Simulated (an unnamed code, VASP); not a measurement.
**Two plane-wave programs on LiH**

```
Li H
1.0
     2.50166    0.00000    0.00000
     0.00000    2.50166    0.00000
     0.00000    0.00000    2.50166
Li H
1 1
Cartesian
  0.0000 0.0000 0.0000
  1.2508 1.2508 1.2508
```

Alike in both runs: task single point; functional LDA; k mesh 6 × 6 × 6; no spin polarisation.

|  | VASP | unnamed code |
| --- | --- | --- |
| version | VASP 6.6.1 | unnamed code |
| potentials or method | VASP PAW LDA potentials, release 64 (Li_sv, H) | plane waves, PAW |
| plane-wave cutoff (eV) | 750 | 420 |
| occupations | gaussian, width 0.01 eV | fixed |
| valence electrons in the cell | 4 | 4 |

```csv
,VASP,unnamed code,unnamed code less VASP
gap on the k mesh at the Fermi level (eV),0.35,0.35,-0.001
```

LDA's correlation is that of Perdew and Zunger in VASP and of Perdew and Wang (1992) in the unnamed code.

Run times:

|  | VASP | unnamed code |
| --- | --- | --- |
| wall time | not given | 15 s |
| run on | 1 core | 4 threads |
| processor | AMD EPYC 7R13 (Zen 3) | Intel Xeon at 2.5 GHz (Skylake/Cascade Lake) |
| launch command | `mpirun -np 1 vasp_std > vasp.out` | `dft run input.yaml --threads 4 --pin off --max-ram 3686MiB --backend cpu --events-out ev --progress --plain --runs-dir out` |

Each run was timed once on a host shared with other jobs, which can slow it. A run may also have computed things that aren't shown. The unnamed code was a development build. These times show the scale of the cost.
